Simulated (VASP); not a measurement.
A run of VASP 6.6.1:

File INCAR:

```
SYSTEM = AlPCl2
PREC = Accurate
ENCUT = 400
EDIFF = 1E-6
ISMEAR = 0
SIGMA = 0.02
LREAL = .FALSE.
LASPH = .TRUE.
NELM = 120
ALGO = Normal
ISIF = 2
LWAVE = .FALSE.
LCHARG = .FALSE.
LDIPOL = .TRUE.
IDIPOL = 3
DIPOL = 0.5 0.5 0.472
GGA = PE
IVDW = 12
NBANDS = 19
GGA_COMPAT = .FALSE.
NELMDL = -8
```

The input KPOINTS:

```
regular mesh
0
G
  9 9 1
  0 0 0
```

File POSCAR:

```
AlPCl2
1.0
    3.9298781918      0.0000000000      0.0000000000
   -1.9649390959      3.4033743478      0.0000000000
    0.0000000000      0.0000000000     33.9600000000
Al P Cl
1 1 2
Direct
    0.3333333333      0.6666666667      0.4832834532
    0.6666666667      0.3333333333      0.4606818358
    0.3333333333      0.6666666667      0.5450495166
    0.6666666667      0.3333333333      0.3996777738
```

Potentials or basis: VASP PAW PBE potentials, release 64 (Al, P, Cl).

Launch:

```sh
$ cat potpaw_PBE.64/Al/POTCAR potpaw_PBE.64/P/POTCAR potpaw_PBE.64/Cl/POTCAR > POTCAR
$ mpirun -np 1 vasp_std > vasp.out
```

Hardware: 1 thread of Intel Xeon 8481C, with other jobs on the host.

Problem. Estimate the wall time of this run.

Solution. Run time: 2.5 min on 1 thread of Intel Xeon 8481C (shared host), peak memory 0.47 GiB. Counts: scf iterations 28, k points 12.
